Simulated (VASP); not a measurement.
# BW4 in VASP: relaxation of the atoms with PBEsol

Aim: the relaxation of the atoms of BW4 with PBEsol.

Everything below comes from runs of VASP 6.6.1. Logs are shortened: lines on timing, memory, paths and dates and some standing lists are left out, and cuts for length are marked.

## (1) The cell of the first run

The cell holds a slab with vacuum, 5 atoms: a = 2.732 Å, b = 2.732 Å, c = 25.691 Å, α = 90.00°, β = 90.00°, γ = 109.47°.

## (2) Relaxation of the atoms, PBEsol

INCAR

```
ALGO     = Fast           # electronic algorithm
DIPOL    = 0.5 0.5 0.505
EDIFF    = 1E-6           # SCF threshold, eV
EDIFFG   = -0.03          # ionic threshold
ENCUT    = 520            # plane-wave cutoff, eV
GGA      = PS             # functional
IBRION   = 2              # ionic algorithm
IDIPOL   = 3            
ISIF     = 2              # what is computed and relaxed
ISMEAR   = 0              # smearing method
KPAR     = 4            
LASPH    = True           # aspherical terms in the spheres
LCHARG   = False          # write CHGCAR
LDIPOL   = True         
LREAL    = False          # projectors in reciprocal space
LWAVE    = False          # write WAVECAR
NELM     = 80             # most SCF steps
NSW      = 90             # ionic steps
PREC     = Accurate       # precision mode
SIGMA    = 0.1            # smearing width, eV
```

KPOINTS

```
k-points
0
Gamma
  11 11 1
```

POSCAR

```
BW4
1.0
    2.7317561330      0.0000000000      0.0000000000
   -0.9105853777      2.5755243816      0.0000000000
    0.0000000000      0.0000000000     25.6914086276
W B
4 1
Selective dynamics
Direct
    0.5000000000      0.5000000000      0.3308499010  F F F
    0.0000000000      0.0000000000      0.4176676218  F F F
    0.5000000000      0.5000000000      0.5045570433  T T T
    0.0000000000      0.0000000000      0.5882009056  T T T
    0.0000000000      0.0000000000      0.6839527593  T T T
```

Potentials or basis: VASP PAW PBE potentials, release 64 (W_sv, B).

The run is started by

```bash
$ cat potpaw_PBE.64/W_sv/POTCAR potpaw_PBE.64/B/POTCAR > POTCAR
$ mpirun -np 4 vasp_std > vasp.out
```

OUTCAR:

```text
EDIFF = 1E-6
   EDIFFG = -0.03
   ENCUT = 520
   GGA = PS
   IBRION = 2
   ISIF = 2
   ISMEAR = 0
   LASPH = True
   LREAL = False
   NELM = 80
   NSW = 90
   PREC = Accurate

 ion  position               nearest neighbor table
   1  0.500  0.500  0.331-   2 2.73   2 2.73   2 3.15   2 3.15
   2  0.000  0.000  0.418-   1 2.73   1 2.73   3 2.73   3 2.73   1 3.15   1 3.15   3 3.16   3 3.16

   3  0.500  0.500  0.505-   4 2.67   4 2.67   2 2.73   2 2.73   4 3.10   4 3.10   2 3.16   2 3.16

   4  0.000  0.000  0.588-   5 2.46   3 2.67   3 2.67   3 3.10   3 3.10
   5  0.000  0.000  0.684-   4 2.46

  LATTYP: Found a base centered orthorhombic cell.
 ALAT       =     3.1543602775
 B/A-ratio  =     1.4142135624
 C/A-ratio  =     8.1447286827

  Lattice vectors:

 A1 = (   2.7317561330,   0.0000000000,   0.0000000000)
 A2 = (  -0.9105853777,   2.5755243816,   0.0000000000)
 A3 = (   0.0000000000,   0.0000000000,  25.6914086276)

Analysis of symmetry for initial positions (statically):
=====================================================================
 Subroutine PRICEL returns:
 Original cell was already a primitive cell.

 Routine SETGRP: Setting up the symmetry group for a
 base centered orthorhombic supercell.

 Subroutine GETGRP returns: Found  4 space group operations
 (whereof  4 operations were pure point group operations)
 out of a pool of  8 trial point group operations.

The static configuration has the point symmetry C_2v.

Analysis of symmetry for dynamics (positions and initial velocities):
=====================================================================
 Subroutine PRICEL returns:
 Original cell was already a primitive cell.

 Routine SETGRP: Setting up the symmetry group for a
 base centered orthorhombic supercell.

 Subroutine GETGRP returns: Found  4 space group operations
 (whereof  4 operations were pure point group operations)
 out of a pool of  8 trial point group operations.

The dynamic configuration has the point symmetry C_2v.

Analysis of constrained symmetry for selective dynamics:
=====================================================================
 Subroutine PRICEL returns:
 Original cell was already a primitive cell.

 Routine SETGRP: Setting up the symmetry group for a
 base centered orthorhombic supercell.

[... 151 lines left out ...]

 number of electron      59.0000013 magnetization

 Free energy of the ion-electron system (eV)
  ---------------------------------------------------
  ext. energy  EPLUGINS =         0.00000000
  ---------------------------------------------------
  free energy    TOTEN  =       -56.18353909 eV

  energy without entropy =      -56.16559030  energy(sigma->0) =      -56.17456469

------------------------ aborting loop because EDIFF is reached ----------------------------------------

  FORCE on cell =-STRESS in cart. coord.  units (eV):
  Direction    XX          YY          ZZ          XY          YZ          ZX
  --------------------------------------------------------------------------------------
  -------------------------------------------------------------------------------------
  Total       -5.8482436     -6.0352026     -4.5142778     -0.2643999      0.0000000      0.0000000
  in kB      -51.8370802    -53.4942284    -40.0132063     -2.3435614      0.0000000      0.0000000
  external PRESSURE =     -48.4481716 kB  Pullay stress =       0.0000000 kB
[... 20 lines left out ...]
  FREE ENERGIE OF THE ION-ELECTRON SYSTEM (eV)
  ---------------------------------------------------
  free  energy   TOTEN  =       -56.1835390907 eV

  energy  without entropy=      -56.1655902973  energy(sigma->0) =      -56.17456469

 dipolmoment           0.000000      0.000000     -0.028739 electrons x Angstroem

--------------------------------------- Ionic step        2  -------------------------------------------

 number of electron      59.0000016 magnetization

------------------------ aborting loop because EDIFF is reached ----------------------------------------
[... 67 lines left out ...]
  FREE ENERGIE OF THE ION-ELECTRON SYSTEM (eV)
  ---------------------------------------------------
  free  energy   TOTEN  =       -56.4848467166 eV

  energy  without entropy=      -56.4681281268  energy(sigma->0) =      -56.47648742

[... ionic steps 4 to 9 ...]

--------------------------------------- Ionic step       10  -------------------------------------------

 number of electron      59.0000014 magnetization

------------------------ aborting loop because EDIFF is reached ----------------------------------------
[... 73 lines left out ...]
--------------------------------------- Ionic step       12  -------------------------------------------

 number of electron      59.0000014 magnetization

 dipolmoment           0.000000      0.000000      0.036330 electrons x Angstroem

 Free energy of the ion-electron system (eV)
  ---------------------------------------------------
  ext. energy  EPLUGINS =         0.00000000
  ---------------------------------------------------
  free energy    TOTEN  =       -56.56792009 eV

  energy without entropy =      -56.55314691  energy(sigma->0) =      -56.56053350

 E-fermi :   0.9683     XC(G=0):  -6.2759

 val. band max:        0.9572584945   @ k =  -0.4545   0.1818   0.0000
 cond. band min:       0.9713496958   @ k =   0.1818   0.0000   0.0000
 fundamental gap:      0.0140912014
 Fermi energy:         0.9683209348

 k-point     1 :       0.0000    0.0000    0.0000
  band No.  band energies     occupation
      1     -73.1517      2.00000
      2     -73.0481      2.00000
      3     -73.0087      2.00000
      4     -72.7844      2.00000
      5     -37.8827      2.00000
      6     -37.4992      2.00000
[... 901 lines left out ...]
     34       1.4317      0.00000
     35       1.4449      0.00000

 [... further k-points ...]

------------------------ aborting loop because EDIFF is reached ----------------------------------------

 vacuum level on the upper side and lower side of the slab       (xc-potential included)         0.450        -0.466

  FORCE on cell =-STRESS in cart. coord.  units (eV):
  Direction    XX          YY          ZZ          XY          YZ          ZX
  --------------------------------------------------------------------------------------
  -------------------------------------------------------------------------------------
  Total       -5.7179574     -5.8669001     -1.6802161     -0.2106367      0.0000000      0.0000000
  in kB      -50.6822622    -52.0024451    -14.8929326     -1.8670205      0.0000000      0.0000000
  external PRESSURE =     -39.1925466 kB  Pullay stress =       0.0000000 kB
[... 20 lines left out ...]
  FREE ENERGIE OF THE ION-ELECTRON SYSTEM (eV)
  ---------------------------------------------------
  free  energy   TOTEN  =       -56.5679200937 eV

  energy  without entropy=      -56.5531469067  energy(sigma->0) =      -56.56053350

 reached required accuracy - stopping structural energy minimisation

 vacuum level on the upper side and lower side of the slab         6.889         5.954
```

Wall time 15 min (4 MPI ranks of Oxide Virtual Turin-like, shared host); peak memory 0.38 GiB.

What came out:

```yaml
Free_energy: -56.5679 eV
Energy_gained_by_relaxing: 76.9 meV/atom
Ionic_steps: 12
Band_gap_on_the_k_mesh: zero (an odd number of electrons rules out a gap without spin polarisation)
```

Step by step:
```csv
step,energy change (eV),largest force on free atoms (eV/Å),pressure (GPa)
1,0.0000,2.3480,-4.84
2,-0.2845,1.1002,-5.38
3,-0.3013,1.2132,-5.29
4,-0.3576,0.6752,-4.97
5,-0.3579,0.7236,-4.94
6,-0.3699,0.2859,-4.87
7,-0.3713,0.1758,-4.90
8,-0.3737,0.1567,-4.81
9,-0.3795,0.0983,-4.51
10,-0.3843,0.0621,-3.91
11,-0.3841,0.0985,-3.93
12,-0.3844,0.0148,-3.92
```

Final structure:
```
CELL_PARAMETERS angstrom
2.73176 0.00000 0.00000
-0.91059 2.57552 0.00000
0.00000 0.00000 25.69141
ATOMIC_POSITIONS crystal
W 0.50000 0.50000 0.33085
W 0.00000 0.00000 0.41767
W 0.50000 0.50000 0.50417
W 0.00000 0.00000 0.59097
B 0.00000 0.00000 0.67420
```

Levels at points of the mesh, in eV from the Fermi level:
```tsv
k point	band 28	band 29	band 30	band 31	band 32	band 33
(0.00, 0.00, 0.00)	-1.29	-0.68	-0.55	0.48	0.88	1.75
```

Caveat: the PAW data sets were made with another functional, which shifts forces and pressure a little; spin-orbit coupling is left out, which moves the levels of the heavy elements.
